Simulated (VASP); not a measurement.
# NbP (I4_1md) in VASP: further runs, part 3 of 3

VASP 6.6.1. Earlier steps stand in the parts before.

## (4) Single point, PBEsol

This run uses another cell than the first one, of 15.56 Å³/atom.

The input, INCAR:

```
SYSTEM = NbP
PREC = Accurate
ENCUT = 520
EDIFF = 1E-6
ISMEAR = 0
SIGMA = 0.1
LREAL = .FALSE.
LASPH = .TRUE.
NELM = 60
ALGO = Normal
ISIF = 2
LWAVE = .FALSE.
LCHARG = .TRUE.
GGA = PS
LELF = .TRUE.
LVHAR = .TRUE.
NBANDS = 26
ISYM = 0
```

The input, KPOINTS:

```
regular mesh
0
G
  10 10 6
  0 0 0
```

The input, POSCAR:

```
NbP
1.0
    3.3202500350      0.0000000000      0.0000000000
    0.0000000000      3.3202500350      0.0000000000
    1.6601250175     -1.6601250175      5.6451939461
Nb P
2 2
Direct
    0.2498125508      0.7501874492      0.5003748984
    0.4998125508      1.0001874492      1.0003748984
    0.6675588742      0.3324411258      0.6648822516
    0.9175588742      0.5824411258      0.1648822516
```

Potentials or basis: VASP PAW PBE potentials, release 64 (Nb_sv, P).

On the command line:

```console
cat potpaw_PBE.64/Nb_sv/POTCAR potpaw_PBE.64/P/POTCAR > POTCAR
mpirun -np 1 vasp_std > vasp.out
```

OUTCAR:

```text
SYSTEM = NbP
   PREC = Accurate
   ENCUT = 520
   EDIFF = 1E-6
   ISMEAR = 0
   LREAL = .FALSE.
   LASPH = .TRUE.
   NELM = 60
   ISIF = 2
   GGA = PS
   ISYM = 0

 ion  position               nearest neighbor table
   1  0.250  0.750  0.500-   4 2.52   4 2.52   3 2.52   3 2.52   3 2.52   3 2.52
   2  0.500  0.000  0.000-   3 2.52   3 2.52   4 2.52   4 2.52   4 2.52   4 2.52
   3  0.668  0.332  0.665-   2 2.52   2 2.52   1 2.52   1 2.52   1 2.52   1 2.52
   4  0.918  0.582  0.165-   1 2.52   1 2.52   2 2.52   2 2.52   2 2.52   2 2.52

IMPORTANT INFORMATION: All symmetrisations will be switched off!
NOSYMM: (Re-)initialisation of all symmetry stuff for point group C_1.

----------------------------------------------------------------------------------------

                                     Primitive cell

  volume of cell :      62.2330

  direct lattice vectors                    reciprocal lattice vectors
     3.320250035  0.000000000  0.000000000     0.301182137  0.000000000 -0.088570916
     0.000000000  3.320250035  0.000000000     0.000000000  0.301182137  0.088570916
     1.660125017 -1.660125017  5.645193946     0.000000000  0.000000000  0.177141832

  length of vectors
     3.320250035  3.320250035  6.113938570     0.313935482  0.313935482  0.177141832

  position of ions in fractional coordinates (direct lattice)
[... 153 lines left out ...]

 E-fermi :  10.9284     XC(G=0): -12.2681

 val. band max:       10.9230228868   @ k =   0.2000   0.0000   0.5000
 cond. band min:      10.9712256616   @ k =   0.0000   0.5000   0.0000
 fundamental gap:      0.0482027748
 Fermi energy:        10.9284038665

 k-point     1 :       0.0000    0.0000    0.0000
  band No.  band energies     occupation
      1     -43.8208      2.00000
      2     -43.7751      2.00000
      3     -20.1637      2.00000
      4     -19.9273      2.00000
      5     -19.9273      2.00000
      6     -19.7723      2.00000
[... 685 lines left out ...]
     25      16.0267      0.00000
     26      16.6020      0.00000

 [... further k-points ...]
[... 5 lines left out ...]
  --------------------------------------------------------------------------------------
  -------------------------------------------------------------------------------------
  Total       -0.0969352     -0.0969076     -0.0524909      0.0001299      0.0007562     -0.0007522
  in kB       -2.4955807     -2.4948694     -1.3513709      0.0033436      0.0194691     -0.0193643
  external PRESSURE =      -2.1139404 kB  Pullay stress =       0.0000000 kB

 VOLUME and BASIS-vectors are now :
 -----------------------------------------------------------------------------
  energy-cutoff  :      520.00
  volume of cell :       62.23
      direct lattice vectors                 reciprocal lattice vectors
     3.320250035  0.000000000  0.000000000     0.301182137  0.000000000 -0.088570916
     0.000000000  3.320250035  0.000000000     0.000000000  0.301182137  0.088570916
     1.660125017 -1.660125017  5.645193946     0.000000000  0.000000000  0.177141832

 POSITION                                       TOTAL-FORCE (eV/Angst)
 -----------------------------------------------------------------------------------
      1.66013      1.66013      2.82471         0.000453     -0.000896     -0.007090
      1.66013      0.00000      0.00212         0.000901     -0.000452     -0.007190
      3.32025      0.00000      3.75339        -0.000080      0.001281      0.007189
      3.32025      1.66013      0.93079        -0.001274      0.000067      0.007090
 -----------------------------------------------------------------------------------
    total drift:                               -0.000050      0.000051     -0.000056

  FREE ENERGIE OF THE ION-ELECTRON SYSTEM (eV)
  ---------------------------------------------------
  free  energy   TOTEN  =       -37.8346187346 eV

  energy  without entropy=      -37.8310893257  energy(sigma->0) =      -37.83285403
```

OSZICAR:

```text
N       E                     dE             d eps       ncg     rms          rms(c)
DAV:   1     0.351313272119E+03    0.35131E+03   -0.19119E+04 15808   0.139E+03
DAV:   2    -0.100429176489E+02   -0.36136E+03   -0.35099E+03 18746   0.510E+02
DAV:   3    -0.384343960043E+02   -0.28391E+02   -0.27863E+02 29184   0.107E+02
DAV:   4    -0.400818696359E+02   -0.16475E+01   -0.16392E+01 23760   0.210E+01
DAV:   5    -0.401518640973E+02   -0.69994E-01   -0.69930E-01 27616   0.470E+00    0.135E+01
DAV:   6    -0.378482490386E+02    0.23036E+01   -0.77348E+00 24320   0.197E+01    0.484E+00
DAV:   7    -0.378436165269E+02    0.46325E-02   -0.63611E-01 24250   0.426E+00    0.299E+00
DAV:   8    -0.378342403822E+02    0.93761E-02   -0.79844E-02 23542   0.185E+00    0.451E-01
DAV:   9    -0.378344413000E+02   -0.20092E-03   -0.75241E-03 26056   0.522E-01    0.321E-01
DAV:  10    -0.378346486216E+02   -0.20732E-03   -0.19611E-03 18784   0.414E-01    0.610E-02
DAV:  11    -0.378346228588E+02    0.25763E-04   -0.12914E-04 24102   0.998E-02    0.226E-02
DAV:  12    -0.378346209191E+02    0.19397E-05   -0.66600E-06 21322   0.247E-02    0.141E-02
DAV:  13    -0.378346189175E+02    0.20016E-05   -0.31895E-06 17490   0.200E-02    0.578E-03
DAV:  14    -0.378346187346E+02    0.18295E-06   -0.31342E-07 10346   0.685E-03
   1 F= -.37834619E+02 E0= -.37832854E+02  d E =-.352941E-02
```

stdout:

```text
POSCAR found type information on POSCAR NbP
 POSCAR found :  2 types and       4 ions
 scaLAPACK will be used
 -----------------------------------------------------------------------------
|                                                                             |
|                                                                             |
[... 21 lines left out ...]
|     Results are often still useful ...                                      |
|                                                                             |
 -----------------------------------------------------------------------------

 POSCAR, INCAR and KPOINTS ok, starting setup
 FFT: planning ... GRIDC
 FFT: planning ... GRID_SOFT
 FFT: planning ... GRID
 WAVECAR not read
 entering main loop
```

Wall time 7.7 min (1 thread of AMD EPYC 7R13, shared host); peak memory 0.5 GiB.

What came out:

```yaml
Free_energy: -37.8346 eV
Pressure: -0.2 GPa
Largest_force: 0.007 eV/Å
Band_gap_on_the_k_mesh: zero (bands 18 and 19 overlap by 0.07 eV)
```

Forces in eV/Å, atoms in the order of the input:
```
Nb   0.000 -0.001 -0.007
Nb   0.001  0.000 -0.007
P    0.000  0.001  0.007
P   -0.001  0.000  0.007
```

Caveat: the PAW data sets were made with another functional, which shifts forces and pressure a little.

## (5) Summary

| cell | k mesh | gap on the mesh (eV) | pressure (GPa) | largest force (eV/Å) |
| --- | --- | --- | --- | --- |
| a = 5.777 Å, angles 147.7, 147.7, 46.3°, 4 atoms, atomic positions A | 18 × 18 × 18 | none | 32.9 | - |
| a = 5.865 Å, angles 147.9, 147.9, 46.0°, 4 atoms, atomic positions B | 18 × 18 × 18 | none | 22.6 | 0.01 |
| a = 3.320, b = 3.320, c = 6.114 Å, angles 105.8, 74.2, 90.0°, 4 atoms, atomic positions C | 10 × 10 × 6 | none | -0.2 | 0.01 |

Alike in all rows: task single point; level PBEsol; potentials or basis VASP PAW PBE potentials, release 64 (Nb_sv, P); no spin polarisation; cutoff (eV) 520; smearing gaussian 0.1 eV.

Caveats: the PAW data sets were made with another functional, which shifts forces and pressure a little; the cell stands under pressure (at least some runs).

Total energies depend on the potentials used, so only differences within one code and one set of settings carry meaning.

The gap in the log of VASP goes by the Fermi energy; the results here count the filled bands.